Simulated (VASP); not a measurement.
Set up this calculation in VASP 6.6.1, as the native input.

- Task: relaxation of cell and atoms
- Functional: PBE
- Potentials or basis: VASP PAW PBE potentials, release 64 (Te, W_sv)
- Cutoff: 500 eV
- k mesh: 4 × 4 × 4
- Occupations: gaussian, width 0.1 eV
- Spin: no spin polarisation
- Dipole correction: no
- Further INCAR settings: ALGO = Normal; EDIFF = 1e-07; IBRION = 2; EDIFFG = -0.04; NSW = 90; ISIF = 3

The structure of Te3W lies in POSCAR:

```
Te3W
1.0
    4.8217426530      0.0000000000      0.0000000000
    0.0000000000      4.8217426530      0.0000000000
    0.0000000000      0.0000000000      4.8217426530
Te W
3 1
Direct
    0.0000000000      0.5000000000      0.5000000000
    0.5000000000      0.0000000000      0.5000000000
    0.5000000000      0.5000000000      0.0000000000
    0.0000000000      0.0000000000      0.0000000000
```

One way to write it, as run:

INCAR

```
SYSTEM = Te3W
PREC = Accurate
ENCUT = 500
EDIFF = 1E-7
ISMEAR = 0
SIGMA = 0.1
LREAL = .FALSE.
LASPH = .TRUE.
NELM = 120
ALGO = Normal
ISIF = 3
LWAVE = .FALSE.
LCHARG = .FALSE.
GGA = PE
IBRION = 2
NSW = 90
EDIFFG = -0.04
GGA_COMPAT = .FALSE.
NELMIN = 4
```

KPOINTS

```
regular mesh
0
G
  4 4 4
  0 0 0
```

Potentials or basis: VASP PAW PBE potentials, release 64 (Te, W_sv).

Command:

```bash
$ cat potpaw_PBE.64/Te/POTCAR potpaw_PBE.64/W_sv/POTCAR > POTCAR
$ mpirun -np 1 vasp_std > vasp.out
```

Results of the run:

```json
{"Relaxed volume": "23.93 Å³/atom", "Relaxed cell": "a = 4.574 Å, b = 4.574 Å, c = 4.574 Å, α = 90.00°, β = 90.00°, γ = 90.00°", "Space group after relaxing (to 0.1 Å)": "Pm-3m (No. 221)", "Energy gained by relaxing": "130.4 meV/atom", "Ionic steps": "3", "Pressure after relaxing": "0.0 GPa", "Band gap on the k mesh": "zero (bands 16 and 17 overlap by 1.12 eV)"}
```

Caveat: spin-orbit coupling is left out, which moves the levels of the heavy elements.

Wall time 29 s on 1 thread of Intel(R) Xeon(R) 6975P-C (Granite Rapids), with other jobs on the host, peak memory 0.22 GiB.
